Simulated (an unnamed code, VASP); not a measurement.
Sb: VASP beside the unnamed code

```
Sb
1.0
     0.00000    2.39665    2.39665
     2.39665    0.00000    2.39665
     2.39665    2.39665    0.00000
Sb
1
Cartesian
  0.0000 0.0000 0.0000
```

Alike in both runs: task relaxation of cell and atoms; functional PBE; k mesh 12 × 12 × 12; occupations gaussian, width 0.1 eV; no spin polarisation.

|  | VASP | unnamed code |
| --- | --- | --- |
| version | VASP 6.6.1 | unnamed code |
| potentials or method | VASP PAW PBE potentials, release 64 (Sb), cutoff 500 eV | scalar-relativistic, plane waves, PAW |
| valence electrons in the cell | 5 | 15 |

The unnamed code gave:

```
gap on the k mesh at the Fermi level, each at its own relaxed structure (eV) : none
relaxed volume (Å³/atom)                                                     : 27.63
relaxed cell length with the largest relative difference (Å)                 : 3.393
```

Problem. Which values does VASP return?

Solution. gap on the k mesh at the Fermi level, each at its own relaxed structure (eV): none; relaxed volume (Å³/atom): 27.53; relaxed cell length with the largest relative difference (Å): 3.389.

A gap of «none» marks a metal or a gap that the smearing closes. VASP's potentials hold 5 valence electrons a cell and the unnamed code's 15, so a difference there can come from the potentials and not from the codes.

Neither program's run includes spin-orbit coupling. Noted on VASP's run: the relaxation stopped at its first step, so nothing moved.

Time and hardware:

- unnamed code: 1.9 s of wall time on 2 threads of an Arm Neoverse V2, started by `dft run input.yaml --threads 2 --pin off --max-ram 5120MiB --backend cpu --events-out ev --progress --plain --runs-dir out`.

Each run was timed once on a host shared with other jobs, which can slow it. The unnamed code's time covers its whole relaxation, of 3 steps. The unnamed code was a development build. These times show the scale of the cost.
